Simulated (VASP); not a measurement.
Wanted: the native input for a VASP 6.6.1 run.

* Task: single point
* Functional: PBE
* Potentials or basis: VASP PAW PBE potentials, release 64 (B, P)
* Cutoff: 420 eV
* k mesh: 6 × 6 × 1
* Occupations: gaussian, width 0.1 eV
* Spin: no spin polarisation
* Dipole correction: yes
* Further INCAR settings: ALGO = Normal; EDIFF = 1e-06; NBANDS = 11; NELMDL = -8

The structure of BP lies in POSCAR:

```
BP
1.0
    3.2413774850      0.0000000000      0.0000000000
   -1.6206887425      2.8071152452      0.0000000000
    0.0000000000      0.0000000000     28.0000000000
B P
1 1
Direct
    0.3333333333      0.6666666667      0.5068214286
    0.6666666667      0.3333333333      0.4931785714
```

These files were run (other wordings do the same):

INCAR

```
PREC = Accurate
ENCUT = 420
EDIFF = 1E-6
ISMEAR = 0
SIGMA = 0.1
LREAL = False
LASPH = True
NELM = 120
ALGO = Normal
ISIF = 2
LWAVE = False
LCHARG = False
LDIPOL = True
IDIPOL = 3
DIPOL = 0.5 0.5 0.500
GGA = PE
NBANDS = 11
GGA_COMPAT = False
NELMDL = -8
```

KPOINTS

```
Automatic mesh
0
Gamma
  6 6 1
```

Potentials or basis: VASP PAW PBE potentials, release 64 (B, P).

Command:

```sh
$ cat potpaw_PBE.64/B/POTCAR potpaw_PBE.64/P/POTCAR > POTCAR
$ mpirun -np 1 vasp_std > vasp.out
```

It gave:

- Largest force: 1.315 eV/Å
- Band gap on the k mesh: 1.16 eV

Wall time 22 s on 1 thread of Intel(R) Xeon(R) Platinum 8488C (Sapphire Rapids), with other jobs on the host, peak memory 0.31 GiB.
